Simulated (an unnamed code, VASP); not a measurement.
GdCu3: VASP beside the unnamed code

The input INCAR:

```
SYSTEM = GdCu3
PREC = Accurate
ENCUT = 820
EDIFF = 1E-6
ISMEAR = 1
SIGMA = 0.025
LREAL = .FALSE.
LASPH = .TRUE.
NELM = 200
ALGO = Normal
ISIF = 2
LWAVE = .FALSE.
LCHARG = .FALSE.
ISPIN = 2
MAGMOM = 7 0 0 0
LORBIT = 11
LMAXMIX = 6
LDAU = .TRUE.
LDAUTYPE = 2
LDAUL = -1 2
LDAUU = 0 8
LDAUJ = 0 0
LDAUPRINT = 1
GGA = RP
NBANDS = 50
GGA_COMPAT = .FALSE.
```

Contents of KPOINTS:

```
Automatic mesh
0
G
  8 8 8
  0 0 0
```

File POSCAR:

```
GdCu3
1.0
    4.0361002085      0.0000000000      0.0000000000
    0.0000000000      4.0361002085      0.0000000000
    0.0000000000      0.0000000000      4.0361002085
Gd Cu
1 3
Direct
    0.0000000000      0.0000000000      0.0000000000
    0.0000000000      0.5000000000      0.5000000000
    0.5000000000      0.5000000000      0.0000000000
    0.5000000000      0.0000000000      0.5000000000
```

Input for the unnamed code:

```yaml
crystal:
  lattice:
    - [4.0361002085, 0.0, 0.0]
    - [0.0, 4.0361002085, 0.0]
    - [0.0, 0.0, 4.0361002085]
  atoms:
    - { symbol: Gd, position: [0.0, 0.0, 0.0], spin: 7.0 }
    - { symbol: Cu, position: [0.0, 0.5, 0.5] }
    - { symbol: Cu, position: [0.5, 0.5, 0.0] }
    - { symbol: Cu, position: [0.5, 0.0, 0.5] }
basis:
  ecutwfc: 420
  ecutrho_ratio: 4
kpoints:
  mp_grid: { grid: [8, 8, 8] }
hamiltonian:
  xc: rpbe
  hubbard: { sites: [{ species: Cu, l: d, u_eff: 8.0 }], double_counting: fll }
scf:
  occupations: { method: methfessel_paxton, width: 0.025 }
output:
  forces: true
  stress: true
magnetization:
  spin_polarized: true
```

Alike in both runs: task single point; functional RPBE; k mesh 8 × 8 × 8; occupations methfessel-paxton of order 1, width 0.025 eV; collinear spin; Hubbard terms Cu d U = 8.0 eV.

```csv
,VASP,unnamed code
version,VASP 6.6.1,unnamed code
potentials or method,"VASP PAW PBE potentials, release 64 (Gd, Cu_sv_GW)","scalar-relativistic, plane waves, PAW"
plane-wave cutoff (eV),820,420
valence electrons in the cell,75,75
```

```csv
,VASP,unnamed code,unnamed code less VASP
pressure (GPa),10.6,14.7,+4.04
net moment per atom (μB),1.87,1.87,0.000
size of the moment on the site where the two differ most (μB),6.89,7.04,+0.145
```

VASP's potentials were made for PBE, not for RPBE. Site moments also hang on the region over which each program counts them. The programs project onto different local orbitals, so the same U acts differently, and such runs can settle in different states. The unnamed code's warnings: filled band counts differ across k points, stability check not made.

Neither program's run includes spin-orbit coupling.

Run times:

- unnamed code: 14 s of wall time on 4 threads (processor not recorded), started by `dft run input.yaml --threads 4 --pin off --max-ram 4096MiB --backend cpu --events-out ev --progress --plain --runs-dir out`.

Each run was timed once on a shared host, so it is rough. A time includes anything else that the run computed. The unnamed code was a development build.
